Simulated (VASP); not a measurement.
# Al2O3 (P1) in VASP: a series of runs

Runs on Al2O3. Level: LDA. Tasks: single point.

Program: VASP 6.6.1. These are calculated values, not measurements. Logs are shortened: lines on timing, memory, paths and dates and some standing lists are left out, and cuts for length are marked.

## (1) The cell of the first run

The typed cell holds 5 atoms: a = 5.971 Å, b = 5.971 Å, c = 5.971 Å, α = 28.98°, β = 28.98°, γ = 28.98°.

## (2) Single point, LDA (atoms displaced along a vibrational mode)

INCAR reads:

```
SYSTEM = Al2O3
PREC = Accurate
ENCUT = 600
EDIFF = 1E-6
ISMEAR = 0
SIGMA = 0.05
LREAL = .FALSE.
LASPH = .TRUE.
NELM = 120
ALGO = Normal
ISIF = 2
LWAVE = .FALSE.
LCHARG = .FALSE.
GGA = CA
NBANDS = 20
GGA_COMPAT = .FALSE.
```

KPOINTS reads:

```
Automatic mesh
0
G
  9 9 9
  0 0 0
```

POSCAR reads:

```
Al2O3
1.0
    1.4941747454      0.8626621915      5.7167945510
   -1.4941747454      0.8626621915      5.7167945510
    0.0000000000     -1.7253243830      5.7167945510
Al O
2 3
Direct
    0.8070154958      0.7494586402      0.8645723514
    0.3066487047      0.3586385866      0.2546588228
    0.9718583437      1.0206597515      0.9230569359
    0.4179022299      0.4015314332      0.4342730266
    0.1935742059      0.1705320262      0.2166163856
```

Potentials or basis: VASP PAW LDA potentials, release 64 (Al, O).

The run is started by

```
cat potpaw_LDA.64/Al/POTCAR potpaw_LDA.64/O/POTCAR > POTCAR
mpirun -np 1 vasp_std > vasp.out
```

OUTCAR:

```text
SYSTEM = Al2O3
   PREC = Accurate
   ENCUT = 600
   EDIFF = 1E-6
   ISMEAR = 0
   LREAL = .FALSE.
   LASPH = .TRUE.
   NELM = 120
   ISIF = 2
   GGA = CA

 ion  position               nearest neighbor table
   1  0.807  0.749  0.865-   5 1.87   4 1.88   5 1.95   4 1.98   5 2.03   4 2.07   2 3.20   2 3.21
                             2 3.35   2 3.36
   2  0.307  0.359  0.255-   3 1.72   3 1.73   3 1.73   4 1.92   5 1.95   1 3.20   1 3.21   1 3.35
                             1 3.36
   3  0.972  0.021  0.923-   2 1.72   2 1.73   2 1.73
   4  0.418  0.402  0.434-   1 1.88   2 1.92   1 1.98   1 2.07
   5  0.194  0.171  0.217-   1 1.87   2 1.95   1 1.95   1 2.03

  LATTYP: Found a trigonal (rhomboedric) cell.
 ALAT       =     5.9714725290
 COS(alpha) =     0.8747810950

  Lattice vectors:

 A1 = (   1.4941747454,   0.8626621915,   5.7167945510)
 A2 = (  -1.4941747454,   0.8626621915,   5.7167945510)
 A3 = (   0.0000000000,  -1.7253243830,   5.7167945510)

Analysis of symmetry for initial positions (statically):
=====================================================================
 Subroutine PRICEL returns:
 Original cell was already a primitive cell.

 Routine SETGRP: Setting up the symmetry group for a
 trigonal (rhombohedral) supercell.

 Subroutine GETGRP returns: Found  1 space group operations
 (whereof  1 operations were pure point group operations)
 out of a pool of 12 trial point group operations.

The static configuration has the point symmetry C_1 .

Analysis of symmetry for dynamics (positions and initial velocities):
=====================================================================
 Subroutine PRICEL returns:
 Original cell was already a primitive cell.

 Routine SETGRP: Setting up the symmetry group for a
 trigonal (rhombohedral) supercell.

 Subroutine GETGRP returns: Found  1 space group operations
 (whereof  1 operations were pure point group operations)
 out of a pool of 12 trial point group operations.

The dynamic configuration has the point symmetry C_1 .

 Subroutine INISYM returns: Found  1 space group operations
 (whereof  1 operations are pure point group operations),
 and found     1 'primitive' translations

----------------------------------------------------------------------------------------

                                     Primitive cell

  volume of cell :      44.2126

  direct lattice vectors                    reciprocal lattice vectors
     1.494174745  0.862662192  5.716794551     0.334632881  0.193200384  0.058307734
    -1.494174745  0.862662192  5.716794551    -0.334632881  0.193200384  0.058307734
     0.000000000 -1.725324383  5.716794551     0.000000000 -0.386400768  0.058307734

  length of vectors
     5.971472529  5.971472529  5.971472529     0.390775313  0.390775313  0.390775313

  position of ions in fractional coordinates (direct lattice)
     0.807015496  0.749458640  0.864572351
     0.306648705  0.358638587  0.254658823
     0.971858344  0.020659751  0.923056936
     0.417902230  0.401531433  0.434273027
     0.193574206  0.170532026  0.216616386

  ion indices of the primitive-cell ions
   primitive index   ion index
                 1           1
                 2           2
                 3           3
                 4           4
                 5           5

----------------------------------------------------------------------------------------

 KPOINTS: Automatic mesh

Automatic generation of k-mesh.
 Grid dimensions read from file:
 generate k-points for:    9    9    9

 Generating k-lattice:

  Cartesian coordinates                     Fractional coordinates (reciprocal lattice)
     0.037181431  0.021466709  0.006478637     0.111111111  0.000000000  0.000000000
    -0.037181431  0.021466709  0.006478637     0.000000000  0.111111111  0.000000000
     0.000000000 -0.042933419  0.006478637     0.000000000  0.000000000  0.111111111

  Length of vectors
     0.043419479  0.043419479  0.043419479

  Shift w.r.t. Gamma in fractional coordinates (k-lattice)
     0.000000000  0.000000000  0.000000000

 Subroutine IBZKPT returns following result:
 ===========================================

 Found    365 irreducible k-points:

 Following reciprocal coordinates:
            Coordinates               Weight
  0.000000  0.000000  0.000000      1.000000
  0.111111  0.000000 -0.000000      2.000000
  0.000000  0.111111 -0.000000      2.000000
 -0.000000 -0.000000  0.111111      2.000000
  0.222222  0.000000 -0.000000      2.000000
  0.000000  0.222222 -0.000000      2.000000
[... 16 lines left out ...]
  0.333333  0.111111  0.000000      2.000000
 -0.333333  0.000000 -0.111111      2.000000
 [... further k-points ...]
   k-points           NKPTS =    365   k-points in BZ     NKDIM =    365   number of bands    NBANDS=     20
   number of dos      NEDOS =    301   number of ions     NIONS =      5
   total plane-waves  NPLWV = 110592
   dimension x,y,z NGX =    48 NGY =   48 NGZ =   48
   dimension x,y,z NGXF=    96 NGYF=   96 NGZF=   96
   ions per type =               2   3
   NGX,Y,Z   is equivalent  to a cutoff of  13.36, 13.36, 13.36 a.u.
   NGXF,Y,Z  is equivalent  to a cutoff of  26.73, 26.73, 26.73 a.u.
 SYSTEM =  Al2O3
   PREC   = accura    normal or accurate (medium, high low for compatibility)
   ISTART =      0    job   : 0-new  1-cont  2-samecut
   ICHARG =      2    charge: 1-file 2-atom 10-const
   ISPIN  =      1    spin polarized calculation?
   LNONCOLLINEAR =      F non collinear calculations
   LSORBIT =      F    spin-orbit coupling
   LASPH  =      T    aspherical Exc in radial PAW
   ENCUT  =  600.0 eV  44.10 Ry    6.64 a.u.  11.93 11.93 11.93*2*pi/ulx,y,z
   NELM   =    120;   NELMIN=  2; NELMDL= -5     # of ELM steps
   EDIFF  = 0.1E-05   stopping-criterion for ELM
   LREAL  =      F    real-space projection
   EDIFFG = 0.1E-04   stopping-criterion for IOM
   NSW    =      0    number of steps for IOM
   IBRION =     -1    ionic relax: 0-MD 1-quasi-New 2-CG
   NFREE  =      0    steps in history (QN), initial steepest desc. (CG)
   ISIF   =      2    stress and relaxation
   ISYM   =      2    0-nonsym 1-usesym 2-fastsym
   POTIM  = 0.5000    time-step for ionic-motion
   TEBEG  =    0.0;   TEEND  =   0.0 temperature during run
   PSTRESS=    0.0 pullay stress
   NELECT =      24.0000    total number of electrons
   NUPDOWN=      -1.0000    fix difference up-down
   EMIN   =  10.00;   EMAX   =-10.00  energy-range for DOS
   EFERMI =   0.00;   METHOD = LEGACY
   ISMEAR =     0;   SIGMA  =   0.05  broadening in eV -4-tet -1-fermi 0-gaus
   EFERMI_NEDOS =   21; number of points for ismear=-14 and -15
   IALGO  =     38    algorithm
   IMIX   =      4    mixing-type and parameters
     AMIX     =   0.40;   BMIX     =  1.00
     AMIX_MAG =   1.60;   BMIX_MAG =  1.00
  volume/ion in A,a.u.               =       8.84        59.67
  Fermi-wavevector in a.u.,A,eV,Ry     =   1.335457  2.523648 24.265248  1.783445
  Thomas-Fermi vector in A             =   2.464160
   LORBIT       =      0    0 simple, 1 ext, 2 COOP (PROOUT), +10 PAW based schemes
   GGA     = CA    functional components
   LHFCALC =     F    Hartree Fock is set to
   AEXX    =    0.0000 exact exchange contribution
   IVDW    =     0    specifies the selected vdW correction
   LEPSILON=     F    determine dielectric tensor
   LRPA    =     F    only Hartree local field effects (RPA)
 non-spin polarized calculation
 Gauss-broadening in eV      SIGMA  =   0.05
  energy-cutoff  :      600.00
  volume of cell :       44.21
 maximum number of plane-waves:      1495
   NGX = 23   NGY = 23   NGZ = 23

 number of electron      24.0000000 magnetization

 Free energy of the ion-electron system (eV)
  ---------------------------------------------------
  ext. energy  EPLUGINS =         0.00000000
  ---------------------------------------------------
  free energy    TOTEN  =       -40.78632641 eV

  energy without entropy =      -40.78632641  energy(sigma->0) =      -40.78632641

 E-fermi :   6.5339     XC(G=0): -11.9237

 val. band max:        6.2835146646   @ k =   0.0000   0.0000   0.0000
 cond. band min:      10.5261159064   @ k =   0.0000   0.0000   0.0000
 fundamental gap:      4.2426012418
 Fermi energy:         6.5338826792

 k-point     1 :       0.0000    0.0000    0.0000
  band No.  band energies     occupation
      1     -13.5055      2.00000
      2     -11.6435      2.00000
      3     -10.4803      2.00000
      4       1.1360      2.00000
      5       1.6550      2.00000
      6       2.2819      2.00000
[... 12 lines left out ...]
     19      20.0382      0.00000
     20      20.0487      0.00000

 k-point     2 :       0.1111    0.0000   -0.0000
  band No.  band energies     occupation
      1     -13.3695      2.00000
      2     -11.5707      2.00000
      3     -10.4228      2.00000
      4       0.7900      2.00000
      5       1.5398      2.00000
      6       2.1427      2.00000
[... 12 lines left out ...]
     19      20.0217      0.00000
     20      20.2948      0.00000

 k-point     3 :       0.0000    0.1111   -0.0000
  band No.  band energies     occupation
      1     -13.3722      2.00000
      2     -11.5669      2.00000
      3     -10.4231      2.00000
      4       0.8293      2.00000
      5       1.5592      2.00000
      6       2.1621      2.00000
[... 12 lines left out ...]
     19      19.9567      0.00000
     20      20.4006      0.00000

 k-point     4 :      -0.0000   -0.0000    0.1111
  band No.  band energies     occupation
      1     -13.3673      2.00000
      2     -11.5741      2.00000
      3     -10.4220      2.00000
      4       0.7556      2.00000
      5       1.5285      2.00000
      6       2.1876      2.00000
[... 429 lines left out ...]
 k-point    23 :       0.3333    0.1111    0.0000
  band No.  band energies     occupation
      1     -12.6436      2.00000
      2     -11.2638      2.00000
      3     -10.2021      2.00000
      4      -0.3895      2.00000
      5       0.8952      2.00000
      6       1.3782      2.00000
[... 12 lines left out ...]
     19      19.8763      0.00000
     20      20.9803      0.00000

 k-point    24 :      -0.3333    0.0000   -0.1111
  band No.  band energies     occupation
      1     -12.6677      2.00000
      2     -11.2344      2.00000
      3     -10.2006      2.00000
      4      -0.2992      2.00000
      5       0.7983      2.00000
      6       1.3051      2.00000
[... 12 lines left out ...]
     19      19.6887      0.00000
     20      20.7672      0.00000

 [... further k-points ...]

------------------------ aborting loop because EDIFF is reached ----------------------------------------

  FORCE on cell =-STRESS in cart. coord.  units (eV):
  Direction    XX          YY          ZZ          XY          YZ          ZX
  --------------------------------------------------------------------------------------
  -------------------------------------------------------------------------------------
  Total       -0.4399808      1.2032168      0.6504171      0.4848649     -0.0590479      0.3907148
  in kB      -15.9440392     43.6022068     23.5698364     17.5705499     -2.1397782     14.1587340
  external PRESSURE =      17.0760013 kB  Pullay stress =       0.0000000 kB

 VOLUME and BASIS-vectors are now :
 -----------------------------------------------------------------------------
  energy-cutoff  :      600.00
  volume of cell :       44.21
      direct lattice vectors                 reciprocal lattice vectors
     1.494174745  0.862662192  5.716794551     0.334632881  0.193200384  0.058307734
    -1.494174745  0.862662192  5.716794551    -0.334632881  0.193200384  0.058307734
     0.000000000 -1.725324383  5.716794551     0.000000000 -0.386400768  0.058307734

 POSITION                                       TOTAL-FORCE (eV/Angst)
 -----------------------------------------------------------------------------------
      0.08600     -0.14896     13.84063        -0.463567      0.859419      0.001989
     -0.07768      0.13455      5.25914         0.427924     -0.701584      0.028857
      1.42126     -0.73636     10.95095         0.091966     -0.457955      0.019896
      0.02446     -0.04237      7.16718        -0.122520      0.055492     -0.115976
      0.03443     -0.05963      3.31987         0.066197      0.244628      0.065233
 -----------------------------------------------------------------------------------
    total drift:                                0.000073     -0.000097     -0.000016

  FREE ENERGIE OF THE ION-ELECTRON SYSTEM (eV)
  ---------------------------------------------------
  free  energy   TOTEN  =       -40.7863264119 eV

  energy  without entropy=      -40.7863264119  energy(sigma->0) =      -40.78632641
```

It took 24 min on 1 thread of Intel Xeon 8259CL, shared host; peak memory 0.47 GiB.

Results:

- Free energy: -40.7863 eV
- Pressure: 1.7 GPa
- Largest force: 0.976 eV/Å
- Band gap on the k mesh: 4.24 eV

Forces in eV/Å, atoms in the order of the input:
```
Al  -0.464  0.859  0.002
Al   0.428 -0.702  0.029
O    0.092 -0.458  0.020
O   -0.123  0.055 -0.116
O    0.066  0.245  0.065
```

Stress tensor (GPa, compression positive):
```
-1.59  1.76  1.42
 1.76  4.36 -0.21
 1.42 -0.21  2.36
```

Levels at points of the mesh, in eV from the valence-band top:
| k point | band 9 | band 10 | band 11 | band 12 | band 13 | band 14 | band 15 | band 16 |
| --- | --- | --- | --- | --- | --- | --- | --- | --- |
| (0.00, 0.00, 0.00) | -2.04 | -1.09 | -1.06 | 0.00 | 4.24 | 7.49 | 7.72 | 12.09 |

Caveat: the cell differs from its parent crystal (atoms displaced along a vibrational mode); an odd mesh through Γ misses points on the zone boundary, where band edges can lie.

## (3) Single point, LDA (atoms displaced along a vibrational mode)

INCAR reads:

```
ALGO = Normal
EDIFF = 1E-6
ENCUT = 600
GGA = CA
GGA_COMPAT = F
ISIF = 2
ISMEAR = 0
LASPH = T
LCHARG = F
LREAL = F
LWAVE = F
NBANDS = 20
NELM = 120
PREC = Accurate
SIGMA = 0.05
```

KPOINTS reads:

```
k-points
0
Gamma
  9 9 9
```

POSCAR reads:

```
Al2O3
1.0
    1.4941747454      0.8626621915      5.7167945510
   -1.4941747454      0.8626621915      5.7167945510
    0.0000000000     -1.7253243830      5.7167945510
Al O
2 3
Direct
    0.8070154958      0.7782370680      0.8357939236
    0.3066487047      0.3326436456      0.2806537638
    0.9718583437      0.9962590476      0.9474576398
    0.4179022299      0.4097168316      0.4260876282
    0.1935742059      0.1820531161      0.2050952957
```

Potentials or basis: VASP PAW LDA potentials, release 64 (Al, O).

The run is started by

```
cat potpaw_LDA.64/Al/POTCAR potpaw_LDA.64/O/POTCAR > POTCAR
mpirun -np 1 vasp_std > vasp.out
```

It took 25 min on 1 thread of Intel Xeon 8259CL, shared host; peak memory 0.47 GiB.

Results (log left out):

```yaml
Free_energy: -40.9281 eV
Pressure: 0.9 GPa
Largest_force: 0.478 eV/Å
Band_gap_on_the_k_mesh: 4.33 eV
```

Forces in eV/Å, atoms in the order of the input:
```
Al  -0.233  0.417  0.002
Al   0.211 -0.355  0.004
O    0.081 -0.215  0.005
O   -0.049  0.046 -0.030
O   -0.010  0.107  0.019
```

Stress tensor (GPa, compression positive):
```
-0.55  0.88  0.48
 0.88  2.47 -0.28
 0.48 -0.28  0.77
```

Levels at points of the mesh, in eV from the valence-band top:
| k point | band 9 | band 10 | band 11 | band 12 | band 13 | band 14 | band 15 | band 16 |
| --- | --- | --- | --- | --- | --- | --- | --- | --- |
| (0.00, 0.00, 0.00) | -2.01 | -1.09 | -1.07 | 0.00 | 4.33 | 7.56 | 7.79 | 12.22 |

Caveat: the cell differs from its parent crystal (atoms displaced along a vibrational mode); an odd mesh through Γ misses points on the zone boundary, where band edges can lie.

## (4) Single point, LDA (atoms displaced along a vibrational mode, the cell strained)

INCAR reads:

```
SYSTEM = Al2O3
ALGO = Normal
EDIFF = 1E-6
ENCUT = 600
GGA_COMPAT = .FALSE.
ISIF = 2
ISMEAR = 0
LASPH = .TRUE.
LCHARG = .FALSE.
LREAL = .FALSE.
LWAVE = .FALSE.
NBANDS = 20
NELM = 120
PREC = Accurate
SIGMA = 0.05
```

KPOINTS reads:

```
k-points
0
G
  9 9 9
  0 0 0
```

POSCAR reads:

```
Al2O3
1.0
    1.5240582403      0.8799154353      5.7167945510
   -1.5240582403      0.8799154353      5.7167945510
    0.0000000000     -1.7598308706      5.7167945510
Al O
2 3
Direct
    0.8070154958      0.7494586402      0.8645723514
    0.3066487047      0.3586385866      0.2546588228
    0.9718583437      1.0206597515      0.9230569359
    0.4179022299      0.4015314332      0.4342730266
    0.1935742059      0.1705320262      0.2166163856
```

The run is started by

```
cat potpaw_LDA.64/Al/POTCAR potpaw_LDA.64/O/POTCAR > POTCAR
mpirun -np 1 vasp_std > vasp.out
```

It took 26 min on 1 thread of Intel Xeon 8259CL, shared host; peak memory 0.48 GiB.

It converged, with:

```
Free energy            : -40.7379 eV
Pressure               : -7.7 GPa
Largest force          : 0.800 eV/Å
Band gap on the k mesh : 3.82 eV
```

Forces in eV/Å, atoms in the order of the input:
```
Al  -0.361  0.675  0.076
Al   0.417 -0.683 -0.011
O    0.116 -0.498  0.018
O   -0.167  0.169  0.037
O   -0.005  0.337 -0.120
```

Stress tensor (GPa, compression positive):
```
-13.77   1.83   1.36
  1.83  -7.65  -0.36
  1.36  -0.36  -1.74
```

Levels at points of the mesh, in eV from the valence-band top:
```csv
k point,band 9,band 10,band 11,band 12,band 13,band 14,band 15,band 16
"(0.00, 0.00, 0.00)",-2.06,-1.15,-1.09,0.00,3.82,7.19,7.35,11.64
```

Caveat: the cell differs from its parent crystal (atoms displaced along a vibrational mode, the cell strained); the cell stands under tension; an odd mesh through Γ misses points on the zone boundary, where band edges can lie.

## (5) Summary

```tsv
cell	gap on the mesh (eV)	pressure (GPa)	largest force (eV/Å)
a = 5.971 Å, angles 29.0°, 5 atoms, atomic positions A	4.24	1.7	0.98
a = 5.971 Å, angles 29.0°, 5 atoms, atomic positions B	4.33	0.9	0.48
a = 5.982 Å, angles 29.5°, 5 atoms, atomic positions A	3.82	-7.7	0.80
```

Alike in all rows: task single point; level LDA; potentials or basis VASP PAW LDA potentials, release 64 (Al, O); no spin polarisation; k mesh 9 × 9 × 9; cutoff (eV) 600; smearing gaussian 0.05 eV.

Caveats: an odd mesh through Γ misses points on the zone boundary, where band edges can lie; the cell stands under tension (at least some runs).

Absolute energies hang on the potentials; compare differences alone.
